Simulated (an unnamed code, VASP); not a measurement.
## Two plane-wave programs on HgTe

Contents of INCAR:

```
SYSTEM = HgTe
PREC = Accurate ; ENCUT = 520
EDIFF = 1E-6 ; ISMEAR = 0
SIGMA = 0.15 ; LREAL = .FALSE.
LASPH = .TRUE. ; NELM = 80
ALGO = Normal ; ISIF = 2
LWAVE = .FALSE. ; LCHARG = .FALSE.
GGA = PE ; NBANDS = 36
```

The input KPOINTS:

```
regular mesh
0
G
  16 16 6
  0 0 0
```

POSCAR

```
HgTe
1.0
    3.0715781730     -3.0715781730      0.0000000000
    3.0715781730      0.0000000000     -3.0715781730
    7.8752071535      7.8752071535      7.8752071535
Hg Te
3 3
Direct
    0.3333333333      0.3333333333      0.4550236473
    0.6666666667      0.6666666667      0.1950027054
    1.0000000000      0.0000000000      0.7150445893
    0.6666666667      0.6666666667      0.5850341183
    1.0000000000      0.0000000000      0.3250131764
    0.3333333333      0.3333333333      0.0649922344
```

Input for the unnamed code:

```yaml
crystal:
  lattice:
    - [3.071578173, -3.071578173, 0.0]
    - [3.071578173, 0.0, -3.071578173]
    - [7.8752071535, 7.8752071535, 7.8752071535]
  atoms:
    - { symbol: Hg, position: [0.3333333333, 0.3333333333, 0.4550236473] }
    - { symbol: Hg, position: [0.6666666667, 0.6666666667, 0.1950027054] }
    - { symbol: Hg, position: [1.0, 0.0, 0.7150445893] }
    - { symbol: Te, position: [0.6666666667, 0.6666666667, 0.5850341183] }
    - { symbol: Te, position: [1.0, 0.0, 0.3250131764] }
    - { symbol: Te, position: [0.3333333333, 0.3333333333, 0.0649922344] }
basis:
  ecutwfc: 420
kpoints:
  mp_grid: { grid: [16, 16, 6] }
hamiltonian:
  xc: pbe
scf:
  occupations: { method: gaussian, width: 0.15 }
output:
  forces: true
  stress: true
  eigenvalues: true
```

Alike in both runs: task single point; functional PBE; k mesh 16 × 16 × 6; occupations gaussian, width 0.15 eV; no spin polarisation.

```csv
,VASP,unnamed code
version,VASP 6.6.1,unnamed code
potentials or method,"VASP PAW PBE potentials, release 64 (Hg, Te), cutoff 520 eV","scalar-relativistic, plane waves, PAW"
valence electrons in the cell,54,108
```

|  | VASP | unnamed code | unnamed code less VASP |
| --- | --- | --- | --- |
| gap on the k mesh at the Fermi level (eV) | none | none | - |
| pressure (GPa) | -0.9 | -1.0 | -0.05 |
| traceless stress, the component that is largest in VASP (GPa) | -0.23 | -0.23 | 0.000 |
| rms of the force components (eV/Å) | 0.208 | 0.211 | +0.0024 |

Atom by atom the forces differ by 0.005 eV/Å (rms over components). A gap of «none» marks a metal or a gap that the smearing closes. With one functional, cell and mesh, what is left measures potentials, basis and numerics. VASP's potentials hold 54 valence electrons a cell and the unnamed code's 108, so a difference there can come from the potentials and not from the codes.

Spin-orbit coupling is off throughout.

Run times:

|  | unnamed code | VASP |
| --- | --- | --- |
| wall time | 67 s | not given |
| run on | 2 threads | 1 core |
| processor | AMD EPYC 7B13 (Zen 3) | Intel Xeon 6975P-C (Granite Rapids) |
| launch command | `dft run input.yaml --threads 2 --pin off --max-ram 5120MiB --backend cpu --events-out ev --progress --plain --runs-dir out` | `mpirun -np 1 vasp_std > vasp.out` |

Each time is that of a single run on a shared host, so it is rough. A run may also have computed things that aren't shown. The unnamed code was a development build. These times show the scale of the cost.
